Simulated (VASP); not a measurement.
# MgTe (P3m1) in VASP: a series of runs

The runs below take MgTe through single point, with PBEsol.

Program: VASP 6.6.1. These are calculated values, not measurements. Logs are shortened: lines on timing, memory, paths and dates and some standing lists are left out, and cuts for length are marked.

### 1 The cell of the first run

It takes space group P3m1 (No. 156, trigonal). The conventional cell has a = 4.520 Å, b = 4.520 Å, c = 7.257 Å, α = 90.00°, β = 90.00°, γ = 120.00°. Within 3.6 Å of Te (site symmetry 3m) lie 4 Mg at 2.76 to 2.79 Å. Within 3.6 Å of Te (site symmetry 3m) lie 4 Mg at 2.74 Å. Within 3.6 Å of Mg (site symmetry 3m) lie 4 Te at 2.74 to 2.79 Å. Within 3.6 Å of Mg (site symmetry 3m) lie 4 Te at 2.74 to 2.76 Å.

### 2 Single point, PBEsol (last atom moved by 0.05 Å along z, cell strained by -1.0% along z)

Contents of INCAR:

```
ALGO     = Normal         # electronic algorithm
EDIFF    = 1E-6           # SCF threshold, eV
EFERMI   = MIDGAP       
ENCUT    = 260            # plane-wave cutoff, eV
GGA      = PS             # functional
GGA_COMPAT= False        
ISIF     = 2              # what is computed and relaxed
ISMEAR   = 0              # smearing method
LASPH    = True           # aspherical terms in the spheres
LCHARG   = False          # write CHGCAR
LREAL    = False          # projectors in reciprocal space
LWAVE    = False          # write WAVECAR
NELM     = 120            # most SCF steps
PREC     = Accurate       # precision mode
SIGMA    = 0.03           # smearing width, eV
```

Contents of KPOINTS:

```
Automatic mesh
0
Gamma
  6 6 3
  0 0 0
```

Contents of POSCAR:

```
MgTe
1.0
    4.5200000000      0.0000000000      0.0000000000
   -2.2600000000      3.9144348251      0.0000000000
    0.0000000000      0.0000000000      7.2567000000
Te Mg
2 2
Direct
    0.6666666700      0.3333333300      0.8850000000
    0.3333333300      0.6666666700      0.3850000000
    0.6666666700      0.3333333300      0.5000000000
    0.3333333300      0.6666666700      0.0068212800
```

Potentials or basis: VASP PAW PBE potentials, release 64 (Te, Mg).

Command:

```sh
cat potpaw_PBE.64/Te/POTCAR potpaw_PBE.64/Mg/POTCAR > POTCAR
mpirun -np 1 vasp_std > vasp.out
```

OUTCAR:

```text
EDIFF = 1E-6
   EFERMI = MIDGAP
   ENCUT = 260
   GGA = PS
   ISIF = 2
   ISMEAR = 0
   LASPH = True
   LREAL = False
   NELM = 120
   PREC = Accurate

 Found     17 irreducible k-points:

 Following reciprocal coordinates:
            Coordinates               Weight
  0.000000  0.000000  0.000000      1.000000
  0.166667 -0.000000  0.000000      6.000000
  0.333333 -0.000000  0.000000      6.000000
  0.500000  0.000000  0.000000      3.000000
  0.166667  0.166667  0.000000      6.000000
  0.333333  0.166667  0.000000     12.000000
   k-points           NKPTS =     17   k-points in BZ     NKDIM =     17   number of bands    NBANDS=     12
   number of dos      NEDOS =    301   number of ions     NIONS =      4
   total plane-waves  NPLWV =  23040
   dimension x,y,z NGX =    24 NGY =   24 NGZ =   40
   dimension x,y,z NGXF=    48 NGYF=   48 NGZF=   80
   ions per type =               2   2
   NGX,Y,Z   is equivalent  to a cutoff of   8.83,  8.83,  9.16 a.u.
   NGXF,Y,Z  is equivalent  to a cutoff of  17.65, 17.65, 18.33 a.u.
 SYSTEM =  unknown system
   PREC   = accura    normal or accurate (medium, high low for compatibility)
   ISTART =      0    job   : 0-new  1-cont  2-samecut
   ICHARG =      2    charge: 1-file 2-atom 10-const
   ISPIN  =      1    spin polarized calculation?
   LNONCOLLINEAR =      F non collinear calculations
   LSORBIT =      F    spin-orbit coupling
   LASPH  =      T    aspherical Exc in radial PAW
   ENCUT  =  260.0 eV  19.11 Ry    4.37 a.u.   5.94  5.94  9.54*2*pi/ulx,y,z
   NELM   =    120;   NELMIN=  2; NELMDL= -5     # of ELM steps
   EDIFF  = 0.1E-05   stopping-criterion for ELM
   LREAL  =      F    real-space projection
   EDIFFG = 0.1E-04   stopping-criterion for IOM
   NSW    =      0    number of steps for IOM
   IBRION =     -1    ionic relax: 0-MD 1-quasi-New 2-CG
   NFREE  =      0    steps in history (QN), initial steepest desc. (CG)
   ISIF   =      2    stress and relaxation
   ISYM   =      2    0-nonsym 1-usesym 2-fastsym
   POTIM  = 0.5000    time-step for ionic-motion
   TEBEG  =    0.0;   TEEND  =   0.0 temperature during run

   SCALEE = 1.0000    scale energy and forces
   PSTRESS=    0.0 pullay stress
   NELECT =      16.0000    total number of electrons
   NUPDOWN=      -1.0000    fix difference up-down
   EMIN   =  10.00;   EMAX   =-10.00  energy-range for DOS
   EFERMI =   0.00;   METHOD = MIDGAP
   ISMEAR =     0;   SIGMA  =   0.03  broadening in eV -4-tet -1-fermi 0-gaus
   EFERMI_NEDOS =   21; number of points for ismear=-14 and -15
   IALGO  =     38    algorithm
   IMIX   =      4    mixing-type and parameters
     AMIX     =   0.40;   BMIX     =  1.00
     AMIX_MAG =   1.60;   BMIX_MAG =  1.00
  volume/ion in A,a.u.               =      32.10       216.61
  Fermi-wavevector in a.u.,A,eV,Ry     =   0.817710  1.545248  9.097529  0.668650
  Thomas-Fermi vector in A             =   1.928206
   LORBIT       =      0    0 simple, 1 ext, 2 COOP (PROOUT), +10 PAW based schemes
   GGA     = PS    functional components
   LHFCALC =     F    Hartree Fock is set to
   AEXX    =    0.0000 exact exchange contribution
   IVDW    =     0    specifies the selected vdW correction
   LEPSILON=     F    determine dielectric tensor
   LRPA    =     F    only Hartree local field effects (RPA)

   CSHIFT  =0.1000    complex shift for real part using Kramers Kronig

   OMEGAMAX=  -1.0    maximum frequency
 non-spin polarized calculation
 Gauss-broadening in eV      SIGMA  =   0.03
  energy-cutoff  :      260.00
  volume of cell :      128.39
 maximum number of plane-waves:      1242
   NGX = 11   NGY = 11   NGZ = 19

 number of electron      16.0000003 magnetization

 Free energy of the ion-electron system (eV)
  ---------------------------------------------------
  ext. energy  EPLUGINS =         0.00000000
  ---------------------------------------------------
  free energy    TOTEN  =       -13.75395006 eV

  energy without entropy =      -13.75395006  energy(sigma->0) =      -13.75395006

 E-fermi :   3.5053     XC(G=0):  -8.1800

 val. band max:        2.2607995466   @ k =   0.0000   0.0000   0.0000
 cond. band min:       4.7497069830   @ k =   0.0000   0.0000   0.0000
 fundamental gap:      2.4889074364
 Fermi energy:         3.5052532648

 k-point     1 :       0.0000    0.0000    0.0000
  band No.  band energies     occupation
      1      -8.2569      2.00000
      2      -7.5478      2.00000
      3      -1.2459      2.00000
      4       1.5835      2.00000
      5       1.5835      2.00000
      6       2.1397      2.00000
      7       2.1397      2.00000
      8       2.2608      2.00000
      9       4.7497      0.00000
     10       5.0963      0.00000
     11       7.4043      0.00000
     12       7.4043      0.00000

 k-point     2 :       0.1667   -0.0000    0.0000
  band No.  band energies     occupation
      1      -8.1307      2.00000
      2      -7.4806      2.00000
      3      -1.0626      2.00000
      4       0.6826      2.00000
      5       1.1748      2.00000
      6       1.3372      2.00000
      7       2.0354      2.00000
      8       2.1070      2.00000
      9       5.6908      0.00000
     10       5.8398      0.00000
     11       7.1462      0.00000
     12       7.7568      0.00000

 k-point     3 :       0.3333   -0.0000    0.0000
  band No.  band energies     occupation
      1      -7.8267      2.00000
      2      -7.3633      2.00000
      3      -0.7836      2.00000
      4      -0.3009      2.00000
      5      -0.0046      2.00000
      6       0.9598      2.00000
      7       1.6052      2.00000
      8       1.8017      2.00000
      9       5.4487      0.00000
     10       6.1950      0.00000
     11       6.7716      0.00000
     12       7.8094      0.00000

 k-point     4 :       0.5000    0.0000    0.0000
  band No.  band energies     occupation
      1      -7.6175      2.00000
      2      -7.3414      2.00000
      3      -1.0985      2.00000
      4      -0.5712      2.00000
      5       0.0870      2.00000
      6       0.8034      2.00000
      7       1.1169      2.00000
      8       1.6875      2.00000
      9       5.1838      0.00000
     10       6.0423      0.00000
     11       6.4848      0.00000
     12       7.6484      0.00000

 k-point     5 :       0.1667    0.1667    0.0000
  band No.  band energies     occupation
      1      -7.9129      2.00000
      2      -7.3878      2.00000
      3      -0.7652      2.00000
      4       0.0146      2.00000
      5       0.1507      2.00000
      6       0.9477      2.00000
      7       1.6104      2.00000
      8       1.7860      2.00000
      9       6.5562      0.00000
     10       6.6498      0.00000
     11       6.8367      0.00000
     12       7.0027      0.00000

 k-point     6 :       0.3333    0.1667    0.0000
  band No.  band energies     occupation
      1      -7.6264      2.00000
      2      -7.3350      2.00000
      3      -0.8518      2.00000
      4      -0.4558      2.00000
      5       0.0714      2.00000
      6       0.3790      2.00000
      7       1.1890      2.00000
      8       1.2298      2.00000
      9       6.0078      0.00000
     10       6.3137      0.00000
     11       7.1093      0.00000
     12       7.8509      0.00000

 [... further k-points ...]

------------------------ aborting loop because EDIFF is reached ----------------------------------------

  FORCE on cell =-STRESS in cart. coord.  units (eV):
  Direction    XX          YY          ZZ          XY          YZ          ZX
  --------------------------------------------------------------------------------------
  -------------------------------------------------------------------------------------
  Total        1.2893606      1.2893606      1.2320540     -0.0000000      0.0000000      0.0000000
  in kB       16.0893424     16.0893424     15.3742395     -0.0000000      0.0000000      0.0000000
  external PRESSURE =      15.8509748 kB  Pullay stress =       0.0000000 kB

 VOLUME and BASIS-vectors are now :
 -----------------------------------------------------------------------------
  energy-cutoff  :      260.00
  volume of cell :      128.39
      direct lattice vectors                 reciprocal lattice vectors
     4.520000000  0.000000000  0.000000000     0.221238938  0.127732360  0.000000000
    -2.260000000  3.914434825  0.000000000     0.000000000  0.255464721  0.000000000
     0.000000000  0.000000000  7.256700000     0.000000000  0.000000000  0.137803685

 POSITION                                       TOTAL-FORCE (eV/Angst)
 -----------------------------------------------------------------------------------
      2.26000      1.30481      6.42218        -0.000000     -0.000000     -0.111505
     -0.00000      2.60962      2.79383         0.000000     -0.000000     -0.005475
      2.26000      1.30481      3.62835        -0.000000     -0.000000      0.210499
     -0.00000      2.60962      0.04950        -0.000000      0.000000     -0.093520
 -----------------------------------------------------------------------------------
    total drift:                                0.000000      0.000000     -0.000959

  FREE ENERGIE OF THE ION-ELECTRON SYSTEM (eV)
  ---------------------------------------------------
  free  energy   TOTEN  =       -13.7539500640 eV

  energy  without entropy=      -13.7539500640  energy(sigma->0) =      -13.75395006
```

Run time: 7.1 s. Hardware: 1 thread of AMD EPYC 9R45 (Zen 5), shared host; peak memory 0.12 GiB.

What came out:

* Free energy: -13.7540 eV
* Pressure: 1.6 GPa
* Largest force: 0.210 eV/Å
* Band gap on the k mesh: 2.49 eV

Forces on the atoms (eV/Å):
```
Te   0.000  0.000 -0.112
Te   0.000  0.000 -0.005
Mg   0.000  0.000  0.210
Mg   0.000  0.000 -0.094
```

Caveat: the cell differs from its parent crystal (last atom moved by 0.05 Å along z, cell strained by -1.0% along z); the PAW data sets were made with another functional, which shifts forces and pressure a little; spin-orbit coupling is left out, which moves the levels of the heavy elements. A k mesh can miss the band edges.

### 3 Single point, PBEsol (last atom moved by 0.05 Å along z, cell strained by -1.0% along z)

INCAR: that of step 2 with these lines changed.

```diff
@@ -1,5 +1,5 @@
 ALGO     = Normal         # electronic algorithm
-EDIFF    = 1E-6           # SCF threshold, eV
+EDIFF    = 1E-8           # SCF threshold, eV
 EFERMI   = MIDGAP       
-ENCUT    = 260            # plane-wave cutoff, eV
+ENCUT    = 620            # plane-wave cutoff, eV
 GGA      = PS             # functional
```

Contents of KPOINTS:

```
Automatic mesh
0
Gamma
  11 11 6
  0 0 0
```

POSCAR is that of step 2.

Potentials or basis: VASP PAW PBE potentials, release 64 (Te, Mg).

Command:

```sh
cat potpaw_PBE.64/Te/POTCAR potpaw_PBE.64/Mg/POTCAR > POTCAR
mpirun -np 1 vasp_std > vasp.out
```

It took 1.7 min on 1 thread of AMD EPYC 9R45 (Zen 5), shared host; peak memory 0.38 GiB.

It converged, with:

```yaml
Free_energy: -13.7619 eV
Pressure: 1.6 GPa
Largest_force: 0.211 eV/Å
Band_gap_on_the_k_mesh: 2.49 eV
```

Forces in eV/Å, atoms in the order of the input:
```
Te   0.000  0.000 -0.111
Te   0.000  0.000 -0.005
Mg   0.000  0.000  0.211
Mg   0.000  0.000 -0.094
```

Levels at points of the mesh, in eV from the valence-band top:
| k point | band 4 | band 5 | band 6 | band 7 | band 8 | band 9 | band 10 | band 11 | band 12 |
| --- | --- | --- | --- | --- | --- | --- | --- | --- | --- |
| (0.00, 0.00, 0.00) | -0.68 | -0.68 | -0.12 | -0.12 | 0.00 | 2.49 | 2.84 | 5.14 | 5.14 |
| (0.00, 0.00, 0.50) | -2.11 | -0.49 | -0.49 | -0.34 | -0.34 | 3.34 | 3.45 | 5.34 | 5.34 |

Caveat: the cell differs from its parent crystal (last atom moved by 0.05 Å along z, cell strained by -1.0% along z); the PAW data sets were made with another functional, which shifts forces and pressure a little; spin-orbit coupling is left out, which moves the levels of the heavy elements. A k mesh can miss the band edges.
